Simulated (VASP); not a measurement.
# Al2Ga3Sb3 (R3m) in VASP: single point with PBE

Aim: the single point of Al2Ga3Sb3 with PBE.

Program: VASP 6.6.1. These are calculated values, not measurements. Logs are shortened: lines on timing, memory, paths and dates and some standing lists are left out, and cuts for length are marked.

## Step 1: The cell of the first run

Symmetry: R3m, No. 160, trigonal system. Conventional cell: a = 6.924 Å, b = 6.924 Å, c = 13.132 Å, α = 90.00°, β = 90.00°, γ = 120.00°. Al (site symmetry 3m) has 6 Sb at 2.91 to 3.02 Å and 6 Ga at 3.49 Å within 3.8 Å. Al (site symmetry 3m) has 6 Ga at 2.89 to 3.13 Å and 6 Sb at 3.52 Å within 3.8 Å. Ga (site symmetry m) has 4 Al at 2.89 to 3.49 Å and 4 Sb at 2.93 to 3.04 Å and 2 Ga at 2.97 Å within 3.8 Å. Within 3.8 Å of Sb (site symmetry m) lie 4 Al at 2.91 to 3.52 Å and 4 Ga at 2.93 to 3.04 Å and 4 Sb at 3.37 to 3.56 Å.

The cell was generated, and may not be a known phase.

## Step 2: Single point, PBE

INCAR reads:

```
  PREC = Accurate
  ENCUT = 500
  EDIFF = 1E-6
  ISMEAR = 0
  SIGMA = 0.2
  LREAL = F
  LASPH = T
  NELM = 120
  ALGO = Normal
  ISIF = 2
  LWAVE = F
  LCHARG = T
  GGA = PE
  LELF = T
  LVHAR = T
  NBANDS = 40
  GGA_COMPAT = F
```

KPOINTS reads:

```
Automatic mesh
0
Gamma
  3 3 3
```

POSCAR reads:

```
Al2Ga3Sb3
1.0
    3.4619789042      1.9987744523      4.3774029792
   -3.4619789042      1.9987744523      4.3774029792
    0.0000000000     -3.9975489046      4.3774029792
Al Ga Sb
2 3 3
Direct
    0.0308493773      0.0308493773      0.0308493773
    0.5894936462      0.5894936462      0.5894936462
    0.5335234313      0.1045512316      0.5335234313
    0.5335234313      0.5335234313      0.1045512316
    0.1045512316      0.5335234313      0.5335234313
    1.0444691286      0.5309758852      1.0444691286
    1.0444691286      1.0444691286      0.5309758852
    0.5309758852      1.0444691286      1.0444691286
```

Potentials or basis: VASP PAW PBE potentials, release 64 (Al, Ga_d, Sb).

Started as:

```console
$ cat potpaw_PBE.64/Al/POTCAR potpaw_PBE.64/Ga_d/POTCAR potpaw_PBE.64/Sb/POTCAR > POTCAR
$ mpirun -np 1 vasp_std > vasp.out
```

OUTCAR:

```text
PREC = Accurate
   ENCUT = 500
   EDIFF = 1E-6
   ISMEAR = 0
   LREAL = F
   LASPH = T
   NELM = 120
   ISIF = 2
   GGA = PE

 ion  position               nearest neighbor table
   1  0.031  0.031  0.031-   6 2.91   8 2.91   7 2.91   6 3.02   8 3.02   7 3.02
   2  0.589  0.589  0.589-   5 2.89   3 2.89   4 2.89   3 3.13   5 3.13   4 3.13   7 3.52   7 3.52
                             6 3.52   8 3.52   6 3.52   8 3.52
   3  0.534  0.105  0.534-   2 2.89   7 2.93   8 2.93   7 3.04   8 3.04   2 3.13
   4  0.534  0.534  0.105-   2 2.89   8 2.93   6 2.93   8 3.04   6 3.04   2 3.13
   5  0.105  0.534  0.534-   2 2.89   7 2.93   6 2.93   7 3.04   6 3.04   2 3.13
   6  0.044  0.531  0.044-   1 2.91   4 2.93   5 2.93   1 3.02   4 3.04   5 3.04   8 3.37   7 3.37
                             2 3.52   2 3.52   8 3.56   7 3.56
   7  0.044  0.044  0.531-   1 2.91   5 2.93   3 2.93   1 3.02   5 3.04   3 3.04   8 3.37   6 3.37
                             2 3.52   2 3.52   8 3.56   6 3.56
   8  0.531  0.044  0.044-   1 2.91   4 2.93   3 2.93   1 3.02   4 3.04   3 3.04   6 3.37   7 3.37
                             2 3.52   2 3.52   6 3.56   7 3.56

  LATTYP: Found a trigonal (rhomboedric) cell.
 ALAT       =     5.9280733874
 COS(alpha) =     0.3178942868

  Lattice vectors:

 A1 = (   3.4619789042,   1.9987744523,   4.3774029792)
 A2 = (  -3.4619789042,   1.9987744523,   4.3774029792)
 A3 = (   0.0000000000,  -3.9975489046,   4.3774029792)

Analysis of symmetry for initial positions (statically):
=====================================================================
 Subroutine PRICEL returns:
 Original cell was already a primitive cell.

 Routine SETGRP: Setting up the symmetry group for a
 trigonal (rhombohedral) supercell.

 Subroutine GETGRP returns: Found  6 space group operations
 (whereof  6 operations were pure point group operations)
 out of a pool of 12 trial point group operations.

The static configuration has the point symmetry C_3v.

Analysis of symmetry for dynamics (positions and initial velocities):
=====================================================================
 Subroutine PRICEL returns:
 Original cell was already a primitive cell.

 Routine SETGRP: Setting up the symmetry group for a
 trigonal (rhombohedral) supercell.

 Subroutine GETGRP returns: Found  6 space group operations
 (whereof  6 operations were pure point group operations)
 out of a pool of 12 trial point group operations.

The dynamic configuration has the point symmetry C_3v.

 Subroutine INISYM returns: Found  6 space group operations
 (whereof  6 operations are pure point group operations),
 and found     1 'primitive' translations

----------------------------------------------------------------------------------------

                                     Primitive cell

  volume of cell :     181.7423

  direct lattice vectors                    reciprocal lattice vectors
     3.461978904  1.998774452  4.377402979     0.144426068  0.083384429  0.076148651
    -3.461978904  1.998774452  4.377402979    -0.144426068  0.083384429  0.076148651
     0.000000000 -3.997548905  4.377402979     0.000000000 -0.166768858  0.076148651

  length of vectors
     5.928073387  5.928073387  5.928073387     0.183331583  0.183331583  0.183331583

  position of ions in fractional coordinates (direct lattice)
     0.030849377  0.030849377  0.030849377
     0.589493646  0.589493646  0.589493646
     0.533523431  0.104551232  0.533523431
     0.533523431  0.533523431  0.104551232
     0.104551232  0.533523431  0.533523431
     0.044469129  0.530975885  0.044469129
     0.044469129  0.044469129  0.530975885
     0.530975885  0.044469129  0.044469129

  ion indices of the primitive-cell ions
   primitive index   ion index
                 1           1
                 2           2
                 3           3
                 4           4
                 5           5
                 6           6
                 7           7
                 8           8

----------------------------------------------------------------------------------------

 KPOINTS: Automatic mesh

Automatic generation of k-mesh.
 Grid dimensions read from file:
 generate k-points for:    3    3    3

 Generating k-lattice:

  Cartesian coordinates                     Fractional coordinates (reciprocal lattice)
     0.048142023  0.027794810  0.025382884     0.333333333 -0.000000000  0.000000000
    -0.048142023  0.027794810  0.025382884    -0.000000000  0.333333333  0.000000000
     0.000000000 -0.055589619  0.025382884     0.000000000  0.000000000  0.333333333

  Length of vectors
     0.061110528  0.061110528  0.061110528

  Shift w.r.t. Gamma in fractional coordinates (k-lattice)
     0.000000000  0.000000000  0.000000000

 Subroutine IBZKPT returns following result:
 ===========================================

 Found      6 irreducible k-points:

 Following reciprocal coordinates:
            Coordinates               Weight
  0.000000  0.000000  0.000000      1.000000
  0.333333  0.000000  0.000000      6.000000
  0.333333  0.333333  0.000000      6.000000
 -0.333333  0.333333  0.000000      6.000000
  0.333333  0.333333  0.333333      2.000000
 -0.333333  0.333333  0.333333      6.000000
   k-points           NKPTS =      6   k-points in BZ     NKDIM =      6   number of bands    NBANDS=     40
   number of dos      NEDOS =    301   number of ions     NIONS =      8
   total plane-waves  NPLWV = 110592
   dimension x,y,z NGX =    48 NGY =   48 NGZ =   48
   dimension x,y,z NGXF=    96 NGYF=   96 NGZF=   96
   ions per type =               2   3   3
   NGX,Y,Z   is equivalent  to a cutoff of  13.46, 13.46, 13.46 a.u.
   NGXF,Y,Z  is equivalent  to a cutoff of  26.92, 26.92, 26.92 a.u.
 SYSTEM =  unknown system
   PREC   = accura    normal or accurate (medium, high low for compatibility)
   ISTART =      0    job   : 0-new  1-cont  2-samecut
   ICHARG =      2    charge: 1-file 2-atom 10-const
   ISPIN  =      1    spin polarized calculation?
   LNONCOLLINEAR =      F non collinear calculations
   LSORBIT =      F    spin-orbit coupling
   LASPH  =      T    aspherical Exc in radial PAW
   ENCUT  =  500.0 eV  36.75 Ry    6.06 a.u.  10.81 10.81 10.81*2*pi/ulx,y,z
   NELM   =    120;   NELMIN=  2; NELMDL= -5     # of ELM steps
   EDIFF  = 0.1E-05   stopping-criterion for ELM
   LREAL  =      F    real-space projection
   EDIFFG = 0.1E-04   stopping-criterion for IOM
   NSW    =      0    number of steps for IOM
   IBRION =     -1    ionic relax: 0-MD 1-quasi-New 2-CG
   NFREE  =      0    steps in history (QN), initial steepest desc. (CG)
   ISIF   =      2    stress and relaxation
   ISYM   =      2    0-nonsym 1-usesym 2-fastsym
   POTIM  = 0.5000    time-step for ionic-motion
   TEBEG  =    0.0;   TEEND  =   0.0 temperature during run
   PSTRESS=    0.0 pullay stress
   NELECT =      60.0000    total number of electrons
   NUPDOWN=      -1.0000    fix difference up-down
   EMIN   =  10.00;   EMAX   =-10.00  energy-range for DOS
   EFERMI =   0.00;   METHOD = LEGACY
   ISMEAR =     0;   SIGMA  =   0.20  broadening in eV -4-tet -1-fermi 0-gaus
   EFERMI_NEDOS =   21; number of points for ismear=-14 and -15
   IALGO  =     38    algorithm
   IMIX   =      4    mixing-type and parameters
     AMIX     =   0.40;   BMIX     =  1.00
     AMIX_MAG =   1.60;   BMIX_MAG =  1.00
  volume/ion in A,a.u.               =      22.72       153.31
  Fermi-wavevector in a.u.,A,eV,Ry     =   1.131462  2.138153 17.418259  1.280206
  Thomas-Fermi vector in A             =   2.268161
   LORBIT       =      0    0 simple, 1 ext, 2 COOP (PROOUT), +10 PAW based schemes
   GGA     = PE    functional components
   LHFCALC =     F    Hartree Fock is set to
   AEXX    =    0.0000 exact exchange contribution
   IVDW    =     0    specifies the selected vdW correction
   LEPSILON=     F    determine dielectric tensor
   LRPA    =     F    only Hartree local field effects (RPA)
 non-spin polarized calculation
 Gauss-broadening in eV      SIGMA  =   0.20
  energy-cutoff  :      500.00
  volume of cell :      181.74
 maximum number of plane-waves:      4629
 NGX is ok and might be reduce to    48

 number of electron      60.0000010 magnetization

 Free energy of the ion-electron system (eV)
  ---------------------------------------------------
  ext. energy  EPLUGINS =         0.00000000
  ---------------------------------------------------
  free energy    TOTEN  =       -27.49537863 eV

  energy without entropy =      -27.43766669  energy(sigma->0) =      -27.46652266

 E-fermi :   6.8065     XC(G=0): -10.1758

 val. band max:        6.6144790240   @ k =  -0.3333   0.3333   0.3333
 cond. band min:       6.8637683794   @ k =   0.3333   0.3333   0.3333
 fundamental gap:      0.2492893554
 Fermi energy:         6.8064802218

 k-point     1 :       0.0000    0.0000    0.0000
  band No.  band energies     occupation
      1      -8.1276      2.00000
      2      -8.1116      2.00000
      3      -8.1116      2.00000
      4      -8.0905      2.00000
      5      -8.0755      2.00000
      6      -8.0755      2.00000
[... 32 lines left out ...]
     39      12.7630      0.00000
     40      12.7833      0.00000

 k-point     2 :       0.3333    0.0000    0.0000
  band No.  band energies     occupation
      1      -8.1169      2.00000
      2      -8.1093      2.00000
      3      -8.0979      2.00000
      4      -8.0832      2.00000
      5      -8.0728      2.00000
      6      -8.0666      2.00000
[... 32 lines left out ...]
     39      11.0711      0.00000
     40      11.5553      0.00000

 k-point     3 :       0.3333    0.3333    0.0000
  band No.  band energies     occupation
      1      -8.1151      2.00000
      2      -8.1054      2.00000
      3      -8.0976      2.00000
      4      -8.0818      2.00000
      5      -8.0683      2.00000
      6      -8.0659      2.00000
[... 32 lines left out ...]
     39      10.7834      0.00000
     40      11.9648      0.00000

 k-point     4 :      -0.3333    0.3333    0.0000
  band No.  band energies     occupation
      1      -8.1099      2.00000
      2      -8.1032      2.00000
      3      -8.0925      2.00000
      4      -8.0787      2.00000
      5      -8.0677      2.00000
      6      -8.0638      2.00000
[... 32 lines left out ...]
     39       9.8426      0.00000
     40      11.4477      0.00000

 k-point     5 :       0.3333    0.3333    0.3333
  band No.  band energies     occupation
      1      -8.1200      2.00000
      2      -8.1079      2.00000
      3      -8.1079      2.00000
      4      -8.0866      2.00000
      5      -8.0671      2.00000
      6      -8.0671      2.00000
[... 32 lines left out ...]
     39      11.0560      0.00000
     40      11.0560      0.00000

 k-point     6 :      -0.3333    0.3333    0.3333
  band No.  band energies     occupation
      1      -8.1118      2.00000
      2      -8.1059      2.00000
      3      -8.0958      2.00000
      4      -8.0803      2.00000
      5      -8.0659      2.00000
      6      -8.0613      2.00000
[... 32 lines left out ...]
     39      10.8442      0.00000
     40      10.8683      0.00000

------------------------ aborting loop because EDIFF is reached ----------------------------------------

  FORCE on cell =-STRESS in cart. coord.  units (eV):
  Direction    XX          YY          ZZ          XY          YZ          ZX
  --------------------------------------------------------------------------------------
  -------------------------------------------------------------------------------------
  Total       -0.1543183     -0.1543183      0.2148941      0.0000000      0.0000000     -0.0000000
  in kB       -1.3604168     -1.3604168      1.8944325      0.0000000      0.0000000     -0.0000000
  external PRESSURE =      -0.2754670 kB  Pullay stress =       0.0000000 kB

 VOLUME and BASIS-vectors are now :
 -----------------------------------------------------------------------------
  energy-cutoff  :      500.00
  volume of cell :      181.74
      direct lattice vectors                 reciprocal lattice vectors
     3.461978904  1.998774452  4.377402979     0.144426068  0.083384429  0.076148651
    -3.461978904  1.998774452  4.377402979    -0.144426068  0.083384429  0.076148651
     0.000000000 -3.997548905  4.377402979     0.000000000 -0.166768858  0.076148651

 POSITION                                       TOTAL-FORCE (eV/Angst)
 -----------------------------------------------------------------------------------
      0.00000      0.00000      0.40512         0.000000      0.000000      0.037073
      0.00000      0.00000      7.74135         0.000000      0.000000      0.038170
      1.48509     -0.85742      5.12856         0.017715     -0.010228      0.015906
      0.00000      1.71484      5.12856         0.000000      0.020456      0.015906
     -1.48509     -0.85742      5.12856        -0.017715     -0.010228      0.015906
     -1.68428      0.97242      2.71361         0.022292     -0.012870     -0.040987
      0.00000     -1.94483      2.71361         0.000000      0.025740     -0.040987
      1.68428      0.97242      2.71361        -0.022292     -0.012870     -0.040987
 -----------------------------------------------------------------------------------
    total drift:                               -0.000000     -0.000001     -0.000779

  FREE ENERGIE OF THE ION-ELECTRON SYSTEM (eV)
  ---------------------------------------------------
  free  energy   TOTEN  =       -27.4953786347 eV

  energy  without entropy=      -27.4376666935  energy(sigma->0) =      -27.46652266
```

Wall time 73 s (1 thread of Intel Xeon 8481C, shared host); peak memory 0.33 GiB.

Results:

```yaml
Free_energy: -27.4954 eV
Pressure: 0.0 GPa
Largest_force: 0.048 eV/Å
Band_gap_on_the_k_mesh: zero (bands 30 and 31 overlap by 1.52 eV)
```

Forces in eV/Å, atoms in the order of the input:
```
Al   0.000  0.000  0.037
Al   0.000  0.000  0.038
Ga   0.018 -0.010  0.016
Ga   0.000  0.020  0.016
Ga  -0.018 -0.010  0.016
Sb   0.022 -0.013 -0.041
Sb   0.000  0.026 -0.041
Sb  -0.022 -0.013 -0.041
```

Stress tensor (GPa, compression positive):
```
-0.14  0.00  0.00
 0.00 -0.14  0.00
 0.00  0.00  0.19
```

Caveat: the k points lie up to 0.38 Å⁻¹ apart, too coarse for converged energies and pressures of a metal; spin-orbit coupling is left out, which moves the levels of the heavy elements.

The gap in the log of VASP goes by the Fermi energy; the results here count the filled bands.